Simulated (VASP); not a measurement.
Write the native input for VASP 6.6.1 that does the following.

| Quantity | Value |
| --- | --- |
| Task | single point |
| Functional | LDA |
| Potentials or basis | VASP PAW PBE potentials, release 64 (Yb) |
| Cutoff | 520 eV |
| k mesh | 18 × 18 × 18 |
| Occupations | fermi-dirac, width 0.05 eV |
| Spin | collinear spin, ferromagnetic start |
| Starting moments | [1.0] μB |
| Dipole correction | no |
| Further INCAR settings | ALGO = Normal; EDIFF = 1e-06; NBANDS = 22 |

The structure of Yb lies in POSCAR:

```
Yb
1.0
    0.0000000000      2.5504294391      2.5504294391
    2.5504294391      0.0000000000      2.5504294391
    2.5504294391      2.5504294391      0.0000000000
Yb
1
Direct
    0.0000000000      0.0000000000      0.0000000000
```

These files were run (other wordings do the same):

INCAR

```
  PREC = Accurate
  ENCUT = 520
  EDIFF = 1E-6
  ISMEAR = -1
  SIGMA = 0.05
  LREAL = F
  LASPH = T
  NELM = 150
  ALGO = Normal
  ISIF = 2
  LWAVE = F
  LCHARG = T
  ISPIN = 2
  MAGMOM = 1
  LORBIT = 11
  LMAXMIX = 6
  GGA = CA
  LELF = T
  LVHAR = T
  NBANDS = 22
```

KPOINTS

```
Automatic mesh
0
Gamma
  18 18 18
```

Potentials or basis: VASP PAW PBE potentials, release 64 (Yb).

The run is started by

```console
$ cat potpaw_PBE.64/Yb/POTCAR > POTCAR
$ mpirun -np 1 vasp_std > vasp.out
```

Results of the run:

```yaml
Pressure: -2.1 GPa
Band_gap_on_the_k_mesh: zero (filled and empty bands overlap)
Net_moment: 0.00 μB per cell
Valence_electrons_inside_the_program's_atomic_spheres: Yb 22.09
```

Caveat: the PAW data sets were made with another functional, which shifts forces and pressure a little; spin-orbit coupling is left out, which moves the levels of the heavy elements.

It took 19 min on 1 thread of Intel Xeon 8259CL (shared host), peak memory 0.34 GiB.
